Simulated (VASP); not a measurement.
# B3Pd (I4/mmm) in VASP: single point with PBE

Aim: the single point of B3Pd with PBE.

All numbers are computed with VASP 6.6.1; they aren't measurements. Logs are shortened: lines on timing, memory, paths and dates and some standing lists are left out, and cuts for length are marked.

### Step 1. The cell of the first run

The structure is tetragonal, space group I4/mmm (No. 139). Conventional cell: a = 4.317 Å, b = 4.317 Å, c = 4.229 Å, α = 90.00°, β = 90.00°, γ = 90.00°. Within 2.8 Å of B (site symmetry 4/mmm) lie 2 Pd at 2.11 Å and 4 B at 2.16 Å. Within 2.8 Å of B (site symmetry mmm) lie 4 B at 2.11 to 2.16 Å and 2 Pd at 2.16 Å. Within 2.8 Å of Pd (site symmetry 4/mmm) lie 6 B at 2.11 to 2.16 Å.

The cell was generated, and may not be a known phase.

### Step 2. Single point, PBE

INCAR

```
PREC = Accurate
ENCUT = 500
EDIFF = 1E-6
ISMEAR = 0
SIGMA = 0.2
LREAL = False
LASPH = True
NELM = 120
ALGO = Normal
ISIF = 2
LWAVE = False
LCHARG = False
GGA = PE
NBANDS = 18
GGA_COMPAT = False
```

KPOINTS

```
regular mesh
0
Gamma
  7 7 7
```

POSCAR

```
B3Pd
1.0
   -2.1583242943      2.1583242943      2.1143511051
    2.1583242943     -2.1583242943      2.1143511051
    2.1583242943      2.1583242943     -2.1143511051
B Pd
3 1
Direct
    0.5000000000      0.5000000000      0.0000000000
    0.5000000000      0.0000000000      0.5000000000
    0.0000000000      0.5000000000      0.5000000000
    0.0000000000      0.0000000000      0.0000000000
```

Potentials or basis: VASP PAW PBE potentials, release 64 (B, Pd).

The run is started by

```console
cat potpaw_PBE.64/B/POTCAR potpaw_PBE.64/Pd/POTCAR > POTCAR
mpirun -np 1 vasp_std > vasp.out
```

OUTCAR:

```text
PREC = Accurate
   ENCUT = 500
   EDIFF = 1E-6
   ISMEAR = 0
   LREAL = False
   LASPH = True
   NELM = 120
   ISIF = 2
   GGA = PE

 ion  position               nearest neighbor table
   1  0.500  0.500  0.000-   4 2.11   4 2.11   2 2.16   2 2.16   3 2.16   3 2.16
   2  0.500  0.000  0.500-   3 2.11   3 2.11   4 2.16   1 2.16   4 2.16   1 2.16
   3  0.000  0.500  0.500-   2 2.11   2 2.11   4 2.16   4 2.16   1 2.16   1 2.16
   4  0.000  0.000  0.000-   1 2.11   1 2.11   3 2.16   3 2.16   2 2.16   2 2.16

  LATTYP: Found a body centered tetragonal cell.
 ALAT       =     4.3166485886
 C/A-ratio  =     0.9796262363

  Lattice vectors:

 A1 = (  -2.1583242943,   2.1583242943,   2.1143511051)
 A2 = (   2.1583242943,  -2.1583242943,   2.1143511051)
 A3 = (   2.1583242943,   2.1583242943,  -2.1143511051)

Analysis of symmetry for initial positions (statically):
=====================================================================
 Subroutine PRICEL returns:
 Original cell was already a primitive cell.

 Routine SETGRP: Setting up the symmetry group for a
 body centered tetragonal supercell.

 Subroutine GETGRP returns: Found 16 space group operations
 (whereof 16 operations were pure point group operations)
 out of a pool of 16 trial point group operations.

The static configuration has the point symmetry D_4h.

Analysis of symmetry for dynamics (positions and initial velocities):
=====================================================================
 Subroutine PRICEL returns:
 Original cell was already a primitive cell.

 Routine SETGRP: Setting up the symmetry group for a
 body centered tetragonal supercell.

 Subroutine GETGRP returns: Found 16 space group operations
 (whereof 16 operations were pure point group operations)
 out of a pool of 16 trial point group operations.

The dynamic configuration has the point symmetry D_4h.

 Subroutine INISYM returns: Found 16 space group operations
 (whereof 16 operations are pure point group operations),
 and found     1 'primitive' translations

----------------------------------------------------------------------------------------

                                     Primitive cell

  volume of cell :      39.3977

  direct lattice vectors                    reciprocal lattice vectors
[... 82 lines left out ...]
   PREC   = accura    normal or accurate (medium, high low for compatibility)
   ISTART =      0    job   : 0-new  1-cont  2-samecut
   ICHARG =      2    charge: 1-file 2-atom 10-const
   ISPIN  =      1    spin polarized calculation?
   LNONCOLLINEAR =      F non collinear calculations
   LSORBIT =      F    spin-orbit coupling
   LASPH  =      T    aspherical Exc in radial PAW
   ENCUT  =  500.0 eV  36.75 Ry    6.06 a.u.   6.77  6.77  6.77*2*pi/ulx,y,z
   NELM   =    120;   NELMIN=  2; NELMDL= -5     # of ELM steps
   EDIFF  = 0.1E-05   stopping-criterion for ELM
   LREAL  =      F    real-space projection
[... 7 lines left out ...]
   TEBEG  =    0.0;   TEEND  =   0.0 temperature during run
   PSTRESS=    0.0 pullay stress
   NELECT =      19.0000    total number of electrons
   NUPDOWN=      -1.0000    fix difference up-down
   EMIN   =  10.00;   EMAX   =-10.00  energy-range for DOS
   EFERMI =   0.00;   METHOD = LEGACY
   ISMEAR =     0;   SIGMA  =   0.20  broadening in eV -4-tet -1-fermi 0-gaus
   EFERMI_NEDOS =   21; number of points for ismear=-14 and -15
   IALGO  =     38    algorithm
   IMIX   =      4    mixing-type and parameters
     AMIX     =   0.40;   BMIX     =  1.00
     AMIX_MAG =   1.60;   BMIX_MAG =  1.00
  volume/ion in A,a.u.               =       9.85        66.47
  Fermi-wavevector in a.u.,A,eV,Ry     =   1.283815  2.426059 22.424872  1.648182
  Thomas-Fermi vector in A             =   2.416046
   LORBIT       =      0    0 simple, 1 ext, 2 COOP (PROOUT), +10 PAW based schemes
   GGA     = PE    functional components
   LHFCALC =     F    Hartree Fock is set to
   AEXX    =    0.0000 exact exchange contribution
   IVDW    =     0    specifies the selected vdW correction
   LEPSILON=     F    determine dielectric tensor
   LRPA    =     F    only Hartree local field effects (RPA)
 non-spin polarized calculation
 Gauss-broadening in eV      SIGMA  =   0.20
  energy-cutoff  :      500.00
  volume of cell :       39.40
 maximum number of plane-waves:      1013
   NGX = 13   NGY = 13   NGZ = 13

 number of electron      18.9999995 magnetization

 Free energy of the ion-electron system (eV)
  ---------------------------------------------------
  ext. energy  EPLUGINS =         0.00000000
  ---------------------------------------------------
  free energy    TOTEN  =       -20.30241067 eV

  energy without entropy =      -20.27082514  energy(sigma->0) =      -20.28661790

 E-fermi :   7.5020     XC(G=0): -12.1480

 val. band max:        7.4624671136   @ k =  -0.4286  -0.4286   0.2857
 cond. band min:       7.5056421394   @ k =  -0.4286   0.4286   0.4286
 fundamental gap:      0.0431750258
 Fermi energy:         7.5019731060

 k-point     1 :       0.0000    0.0000    0.0000
  band No.  band energies     occupation
      1      -5.0923      2.00000
      2       2.0874      2.00000
      3       2.3694      2.00000
      4       3.4463      2.00000
      5       3.4463      2.00000
      6       3.4629      2.00000
[... 481 lines left out ...]
      5       2.2052      2.00000
      6       4.3056      2.00000
[... 10 lines left out ...]
     17      19.1816      0.00000
     18      20.0247      0.00000

 [... further k-points ...]

------------------------ aborting loop because EDIFF is reached ----------------------------------------

  FORCE on cell =-STRESS in cart. coord.  units (eV):
  Direction    XX          YY          ZZ          XY          YZ          ZX
  --------------------------------------------------------------------------------------
  -------------------------------------------------------------------------------------
  Total       -0.0037023     -0.0037023      0.1460465      0.0000000     -0.0000000      0.0000000
  in kB       -0.1505610     -0.1505610      5.9392435      0.0000000     -0.0000000      0.0000000
  external PRESSURE =       1.8793738 kB  Pullay stress =       0.0000000 kB

 VOLUME and BASIS-vectors are now :
 -----------------------------------------------------------------------------
  energy-cutoff  :      500.00
  volume of cell :       39.40
      direct lattice vectors                 reciprocal lattice vectors
    -2.158324294  2.158324294  2.114351105     0.000000000  0.231661202  0.236479173
     2.158324294 -2.158324294  2.114351105     0.231661202  0.000000000  0.236479173
     2.158324294  2.158324294 -2.114351105     0.231661202  0.231661202  0.000000000

 POSITION                                       TOTAL-FORCE (eV/Angst)
 -----------------------------------------------------------------------------------
      0.00000      0.00000      2.11435        -0.000000     -0.000000      0.000000
      0.00000      2.15832      0.00000        -0.000000      0.000000      0.000000
      2.15832      0.00000      0.00000         0.000000     -0.000000     -0.000000
      0.00000      0.00000      0.00000         0.000000      0.000000     -0.000000
 -----------------------------------------------------------------------------------
    total drift:                                0.000000     -0.000000     -0.000000

  FREE ENERGIE OF THE ION-ELECTRON SYSTEM (eV)
  ---------------------------------------------------
  free  energy   TOTEN  =       -20.3024106666 eV

  energy  without entropy=      -20.2708251392  energy(sigma->0) =      -20.28661790
```

Run time: 40 s. Hardware: 1 thread of Intel Xeon 8481C, shared host; peak memory 0.17 GiB.

Results:

- Free energy: -20.3024 eV
- Pressure: 0.2 GPa
- Band gap on the k mesh: zero (an odd number of electrons rules out a gap without spin polarisation)

Stress tensor (GPa, compression positive):
```
-0.02  0.00  0.00
 0.00 -0.02  0.00
 0.00  0.00  0.59
```

Levels at points of the mesh, in eV from the Fermi level:
```
           k point  band 6  band 7  band 8  band 9  band 10  band 11  band 12  band 13  band 14  band 15
(0.00, 0.00, 0.00)   -4.04   -2.24   -2.09   -2.09     1.03     1.04     1.04     3.43     3.45    10.59
```

Caveat: an odd number of electrons without spin polarisation forces a metal; a magnetic or distorted state may lie lower.

The gap in the log of VASP goes by the Fermi energy; the results here count the filled bands.